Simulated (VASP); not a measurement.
# Na3OsRu (P6/mmm) in VASP: single point with PBE

Aim: the single point of Na3OsRu with PBE.

Everything below comes from runs of VASP 6.6.1. Logs are shortened: lines on timing, memory, paths and dates and some standing lists are left out, and cuts for length are marked.

### 1 The cell of the first run

The structure is hexagonal, space group P6/mmm (No. 191). The conventional cell has a = 6.162 Å, b = 6.162 Å, c = 4.538 Å, α = 90.00°, β = 90.00°, γ = 120.00°. Na (site symmetry mmm) has 4 Na at 3.08 Å and 2 Os at 3.08 Å and 4 Ru at 3.83 Å within 4.1 Å. Within 3.0 Å of Ru (site symmetry 6/mmm) lie 2 Os at 2.27 Å. Os (site symmetry 6/mmm) has 2 Ru at 2.27 Å and 6 Na at 3.08 Å within 3.1 Å.

The cell was generated, and may not be a known phase.

### 2 Single point, PBE, collinear spin, ferromagnetic start

The input, INCAR:

```
ALGO = Normal
EDIFF = 1E-6
ENCUT = 1130
GGA = PE
GGA_COMPAT = False
ISIF = 2
ISMEAR = 0
ISPIN = 2
LASPH = True
LCHARG = False
LMAXMIX = 4
LORBIT = 11
LREAL = False
LWAVE = False
MAGMOM = 0 0 0 1 1
NBANDS = 42
NELM = 200
PREC = Accurate
SIGMA = 0.1
```

The input, KPOINTS:

```
k-points
0
Gamma
  3 3 4
```

The input, POSCAR:

```
Na3OsRu
1.0
    6.1617528535      0.0000000000      0.0000000000
   -3.0808764268      5.3362345030      0.0000000000
    0.0000000000      0.0000000000      4.5383764617
Na Ru Os
3 1 1
Direct
    0.5000000000      0.0000000000      0.5000000000
    0.0000000000      0.5000000000      0.5000000000
    0.5000000000      0.5000000000      0.5000000000
    0.0000000000      0.0000000000      0.0000000000
    0.0000000000      0.0000000000      0.5000000000
```

Potentials or basis: VASP PAW PBE potentials, release 64 (Na_sv, Ru_sv, Os_sv_GW).

Started as:

```
cat potpaw_PBE.64/Na_sv/POTCAR potpaw_PBE.64/Ru_sv/POTCAR potpaw_PBE.64/Os_sv_GW/POTCAR > POTCAR
mpirun -np 1 vasp_std > vasp.out
```

OUTCAR:

```text
EDIFF = 1E-6
   ENCUT = 1130
   GGA = PE
   ISIF = 2
   ISMEAR = 0
   ISPIN = 2
   LASPH = True
   LORBIT = 11
   LREAL = False
   NELM = 200
   PREC = Accurate

 ion  position               nearest neighbor table
   1  0.500  0.000  0.500-
   2  0.000  0.500  0.500-
   3  0.500  0.500  0.500-
   4  0.000  0.000  0.000-   5 2.27   5 2.27
   5  0.000  0.000  0.500-   4 2.27   4 2.27

  LATTYP: Found a hexagonal cell.
 ALAT       =     6.1617528535
 C/A-ratio  =     0.7365398401

  Lattice vectors:

 A1 = (   6.1617528535,   0.0000000000,   0.0000000000)
 A2 = (  -3.0808764268,   5.3362345030,   0.0000000000)
 A3 = (   0.0000000000,   0.0000000000,   4.5383764617)

Analysis of symmetry for initial positions (statically):
=====================================================================
 Subroutine PRICEL returns:
 Original cell was already a primitive cell.

 Routine SETGRP: Setting up the symmetry group for a
 hexagonal supercell.

 Subroutine GETGRP returns: Found 24 space group operations
 (whereof 24 operations were pure point group operations)
 out of a pool of 24 trial point group operations.

The static configuration has the point symmetry D_6h.

Analysis of symmetry for dynamics (positions and initial velocities):
=====================================================================
 Subroutine PRICEL returns:
 Original cell was already a primitive cell.

 Routine SETGRP: Setting up the symmetry group for a
 hexagonal supercell.

 Subroutine GETGRP returns: Found 24 space group operations
 (whereof 24 operations were pure point group operations)
 out of a pool of 24 trial point group operations.

The dynamic configuration has the point symmetry D_6h.

Analysis of structural, dynamic, and magnetic symmetry:
=====================================================================
 Subroutine PRICEL returns:
 Original cell was already a primitive cell.

 Routine SETGRP: Setting up the symmetry group for a
 hexagonal supercell.

 Subroutine GETGRP returns: Found 24 space group operations
 (whereof 24 operations were pure point group operations)
 out of a pool of 24 trial point group operations.

The overall configuration has the point symmetry D_6h.

 Subroutine INISYM returns: Found 24 space group operations
 (whereof 24 operations are pure point group operations),
 and found     1 'primitive' translations

----------------------------------------------------------------------------------------

                                     Primitive cell

  volume of cell :     149.2244

  direct lattice vectors                    reciprocal lattice vectors
     6.161752854  0.000000000  0.000000000     0.162291482  0.093699031  0.000000000
    -3.080876427  5.336234503  0.000000000     0.000000000  0.187398061  0.000000000
     0.000000000  0.000000000  4.538376462     0.000000000  0.000000000  0.220343114

  length of vectors
     6.161752854  6.161752854  4.538376462     0.187398061  0.187398061  0.220343114

  position of ions in fractional coordinates (direct lattice)
     0.500000000  0.000000000  0.500000000
     0.000000000  0.500000000  0.500000000
     0.500000000  0.500000000  0.500000000
     0.000000000  0.000000000  0.000000000
     0.000000000  0.000000000  0.500000000

  ion indices of the primitive-cell ions
   primitive index   ion index
                 1           1
                 2           2
                 3           3
                 4           4
                 5           5

----------------------------------------------------------------------------------------

 KPOINTS: k-points

Automatic generation of k-mesh.
 Grid dimensions read from file:
 generate k-points for:    3    3    4

 Generating k-lattice:

  Cartesian coordinates                     Fractional coordinates (reciprocal lattice)
     0.054097161  0.031233010  0.000000000     0.333333333  0.000000000  0.000000000
     0.000000000  0.062466020  0.000000000     0.000000000  0.333333333  0.000000000
     0.000000000  0.000000000  0.055085778     0.000000000  0.000000000  0.250000000

  Length of vectors
     0.062466020  0.062466020  0.055085778

  Shift w.r.t. Gamma in fractional coordinates (k-lattice)
     0.000000000  0.000000000  0.000000000

 Subroutine IBZKPT returns following result:
 ===========================================

 Found      9 irreducible k-points:

 Following reciprocal coordinates:
            Coordinates               Weight
  0.000000  0.000000  0.000000      1.000000
  0.333333  0.000000  0.000000      6.000000
  0.333333  0.333333  0.000000      2.000000
  0.000000  0.000000  0.250000      2.000000
  0.333333  0.000000  0.250000     12.000000
  0.333333  0.333333  0.250000      4.000000
  0.000000  0.000000  0.500000      1.000000
  0.333333  0.000000  0.500000      6.000000
  0.333333  0.333333  0.500000      2.000000
   k-points           NKPTS =      9   k-points in BZ     NKDIM =      9   number of bands    NBANDS=     42
   number of dos      NEDOS =    301   number of ions     NIONS =      5
   total plane-waves  NPLWV = 245000
   dimension x,y,z NGX =    70 NGY =   70 NGZ =   50
   dimension x,y,z NGXF=   140 NGYF=  140 NGZF=  100
   ions per type =               3   1   1
   NGX,Y,Z   is equivalent  to a cutoff of  18.89, 18.89, 18.32 a.u.
   NGXF,Y,Z  is equivalent  to a cutoff of  37.77, 37.77, 36.63 a.u.
 SYSTEM =  unknown system
   PREC   = accura    normal or accurate (medium, high low for compatibility)
   ISTART =      0    job   : 0-new  1-cont  2-samecut
   ICHARG =      2    charge: 1-file 2-atom 10-const
   ISPIN  =      2    spin polarized calculation?
   LNONCOLLINEAR =      F non collinear calculations
   LSORBIT =      F    spin-orbit coupling
   LASPH  =      T    aspherical Exc in radial PAW
   ENCUT  = 1130.0 eV  83.05 Ry    9.11 a.u.  16.89 16.89 12.44*2*pi/ulx,y,z
   NELM   =    200;   NELMIN=  2; NELMDL= -5     # of ELM steps
   EDIFF  = 0.1E-05   stopping-criterion for ELM
   LREAL  =      F    real-space projection
[... 7 lines left out ...]
   TEBEG  =    0.0;   TEEND  =   0.0 temperature during run
   PSTRESS=    0.0 pullay stress
   NELECT =      59.0000    total number of electrons
   NUPDOWN=      -1.0000    fix difference up-down
   EMIN   =  10.00;   EMAX   =-10.00  energy-range for DOS
   EFERMI =   0.00;   METHOD = LEGACY
   ISMEAR =     0;   SIGMA  =   0.10  broadening in eV -4-tet -1-fermi 0-gaus
   EFERMI_NEDOS =   21; number of points for ismear=-14 and -15
   IALGO  =     38    algorithm
   IMIX   =      4    mixing-type and parameters
     AMIX     =   0.40;   BMIX     =  1.00
     AMIX_MAG =   1.60;   BMIX_MAG =  1.00
  volume/ion in A,a.u.               =      29.84       201.40
  Fermi-wavevector in a.u.,A,eV,Ry     =   1.201560  2.270620 19.643375  1.443747
  Thomas-Fermi vector in A             =   2.337366
   LORBIT       =     11    0 simple, 1 ext, 2 COOP (PROOUT), +10 PAW based schemes
   GGA     = PE    functional components
   LHFCALC =     F    Hartree Fock is set to
   AEXX    =    0.0000 exact exchange contribution
   IVDW    =     0    specifies the selected vdW correction
   LEPSILON=     F    determine dielectric tensor
   LRPA    =     F    only Hartree local field effects (RPA)
 spin polarized calculation
 Gauss-broadening in eV      SIGMA  =   0.10
  energy-cutoff  :     1130.00
  volume of cell :      149.22
 maximum number of plane-waves:     12939
 NGX is ok and might be reduce to    70

 number of electron      58.9999990 magnetization       2.3125772

 Free energy of the ion-electron system (eV)
  ---------------------------------------------------
  ext. energy  EPLUGINS =         0.00000000
  ---------------------------------------------------
  free energy    TOTEN  =       -20.27282132 eV

  energy without entropy =      -20.26270733  energy(sigma->0) =      -20.26776432

 E-fermi :   2.0965     XC(G=0):  -7.8267

 val. band max:        2.0831194449   @ k =   0.3333   0.3333   0.2500
 cond. band min:       2.1016299069   @ k =   0.0000   0.0000   0.2500
 fundamental gap:      0.0185104620
 Fermi energy:         2.0965428722

 spin component 1

 k-point     1 :       0.0000    0.0000    0.0000
  band No.  band energies     occupation
      1     -83.4747      1.00000
      2     -70.7123      1.00000
      3     -50.3891      1.00000
      4     -50.3767      1.00000
      5     -50.3767      1.00000
      6     -43.7726      1.00000
[... 385 lines left out ...]
     40       8.9759      0.00000
     41       8.9759      0.00000
 Fermi energy:         2.0965428722

 spin component 2

 k-point     1 :       0.0000    0.0000    0.0000
  band No.  band energies     occupation
      1     -83.1190      1.00000
      2     -69.9488      1.00000
      3     -50.3889      1.00000
      4     -50.3765      1.00000
      5     -50.3765      1.00000
      6     -43.4900      1.00000
[... 385 lines left out ...]
     40       9.2109      0.00000
     41       9.2109      0.00000
 [bands above 41 left out]

------------------------ aborting loop because EDIFF is reached ----------------------------------------

  FORCE on cell =-STRESS in cart. coord.  units (eV):
  Direction    XX          YY          ZZ          XY          YZ          ZX
  --------------------------------------------------------------------------------------
  -------------------------------------------------------------------------------------
  Total        0.1480959      0.1480959      0.6676916     -0.0000000     -0.0000000      0.0000000
  in kB        1.5900613      1.5900613      7.1688051     -0.0000000     -0.0000000      0.0000000
  external PRESSURE =       3.4496426 kB  Pullay stress =       0.0000000 kB

 VOLUME and BASIS-vectors are now :
 -----------------------------------------------------------------------------
  energy-cutoff  :     1130.00
  volume of cell :      149.22
      direct lattice vectors                 reciprocal lattice vectors
     6.161752854  0.000000000  0.000000000     0.162291482  0.093699031  0.000000000
    -3.080876427  5.336234503  0.000000000     0.000000000  0.187398061  0.000000000
     0.000000000  0.000000000  4.538376462     0.000000000  0.000000000  0.220343114

 POSITION                                       TOTAL-FORCE (eV/Angst)
 -----------------------------------------------------------------------------------
      3.08088      0.00000      2.26919        -0.000000      0.000000      0.000000
     -1.54044      2.66812      2.26919         0.000000      0.000000      0.000000
      1.54044      2.66812      2.26919         0.000000      0.000000      0.000000
      0.00000      0.00000      0.00000         0.000000      0.000000      0.000000
      0.00000      0.00000      2.26919         0.000000      0.000000      0.000000
 -----------------------------------------------------------------------------------
    total drift:                               -0.000000     -0.000000      0.000000

  FREE ENERGIE OF THE ION-ELECTRON SYSTEM (eV)
  ---------------------------------------------------
  free  energy   TOTEN  =       -20.2728213153 eV

  energy  without entropy=      -20.2627073324  energy(sigma->0) =      -20.26776432

 total charge

# of ion       s       p       d       f       tot
--------------------------------------------------
    1        1.946   5.595   0.000   0.000   7.541
    2        1.946   5.595   0.000   0.000   7.541
    3        1.946   5.595   0.000   0.000   7.541
    4        2.212   6.020   5.456   0.000  13.688
    5        3.755   6.022   5.359   0.118  15.255
--------------------------------------------------
tot         11.803  28.828  10.816   0.118  51.565

 magnetization (x)

# of ion       s       p       d       f       tot
--------------------------------------------------
    1       -0.001   0.001   0.000   0.000   0.000
    2       -0.001   0.001   0.000   0.000   0.000
    3       -0.001   0.001   0.000   0.000   0.000
    4        0.041   0.012   0.980   0.000   1.033
    5        0.074   0.009   0.691   0.005   0.780
--------------------------------------------------
tot          0.113   0.024   1.671   0.005   1.813
```

Wall time 12 min (1 thread of Intel Xeon Platinum 8488C (Sapphire Rapids), shared host); peak memory 0.89 GiB.

Results:

- Free energy: -20.2728 eV
- Pressure: 0.3 GPa
- Net moment: 2.31 μB per cell
- Site moments: Na +0.00; Ru +1.03; Os +0.78 μB
- Valence electrons inside the program's atomic spheres: Na 7.54; Ru 13.69; Os 15.26

Stress tensor (GPa, compression positive):
```
0.16 0.00 0.00
0.00 0.16 0.00
0.00 0.00 0.72
```

Caveat: the k points lie up to 0.39 Å⁻¹ apart; spin-orbit coupling is left out, which moves the levels of the heavy elements.
